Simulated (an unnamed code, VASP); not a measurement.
SnO2 in VASP and in the unnamed code

File INCAR:

```
  PREC = Accurate
  ENCUT = 520
  EDIFF = 1E-6
  ISMEAR = 0
  SIGMA = 0.15
  LREAL = False
  LASPH = True
  NELM = 60
  ALGO = Normal
  ISIF = 2
  LWAVE = False
  LCHARG = False
  GGA = PE
  NBANDS = 20
```

File KPOINTS:

```
regular mesh
0
Gamma
  16 16 16
```

The input POSCAR:

```
SnO2
1.0
    0.0000000000      2.5716524213      2.5716524213
    2.5716524213      0.0000000000      2.5716524213
    2.5716524213      2.5716524213      0.0000000000
Sn O
1 2
Direct
    0.0000000000      0.0000000000      0.0000000000
    0.2303557634      0.2303557634      0.2303557634
    0.7303557634      0.7303557634      0.7303557634
```

Input for the unnamed code:

```yaml
crystal:
  lattice:
    - [0.0, 2.5716524213, 2.5716524213]
    - [2.5716524213, 0.0, 2.5716524213]
    - [2.5716524213, 2.5716524213, 0.0]
  atoms:
    - { symbol: Sn, position: [0.0, 0.0, 0.0] }
    - { symbol: O, position: [0.2303557634, 0.2303557634, 0.2303557634] }
    - { symbol: O, position: [0.7303557634, 0.7303557634, 0.7303557634] }
basis:
  ecutwfc: 420
kpoints:
  mp_grid: { grid: [16, 16, 16] }
hamiltonian:
  xc: pbe
scf:
  occupations: { method: gaussian, width: 0.15 }
output:
  forces: true
  stress: true
  eigenvalues: true
```

Change from the starting cell: all O atoms moved +0.175 Å, as atom 2 towards its neighbour atom 1 (Sn) at 2.227 Å.

Alike in both runs: task single point; functional PBE; k mesh 16 × 16 × 16; occupations gaussian, width 0.15 eV; no spin polarisation.

|  | VASP | unnamed code |
| --- | --- | --- |
| version | VASP 6.6.1 | unnamed code |
| potentials or method | VASP PAW PBE potentials, release 64 (Sn_d, O) | scalar-relativistic, plane waves, PAW |
| plane-wave cutoff (eV) | 520 | 420 |
| valence electrons in the cell | 26 | 26 |

|  | VASP | unnamed code | unnamed code less VASP |
| --- | --- | --- | --- |
| gap on the k mesh at the Fermi level (eV) | none | none | - |
| pressure (GPa) | 3.3 | 2.8 | -0.54 |
| traceless stress, the component that is largest in VASP (GPa) | 2.11 | 2.07 | -0.039 |
| rms of the force components (eV/Å) | 0.696 | 0.667 | -0.0287 |

Atom by atom the forces differ by 0.029 eV/Å (rms over components). A gap of «none» marks a metal or a gap that the smearing closes.

Run times:

- unnamed code: 19 s of wall time on 1 thread of an Intel Xeon Platinum 8259CL (Skylake/Cascade Lake), started by `dft run input.yaml --threads 1 --pin off --max-ram 2560MiB --backend cpu --events-out ev --progress --plain --runs-dir out`.

Each run was timed once on a shared host, so it is rough. A time includes anything else that the run computed. The unnamed code was a development build.
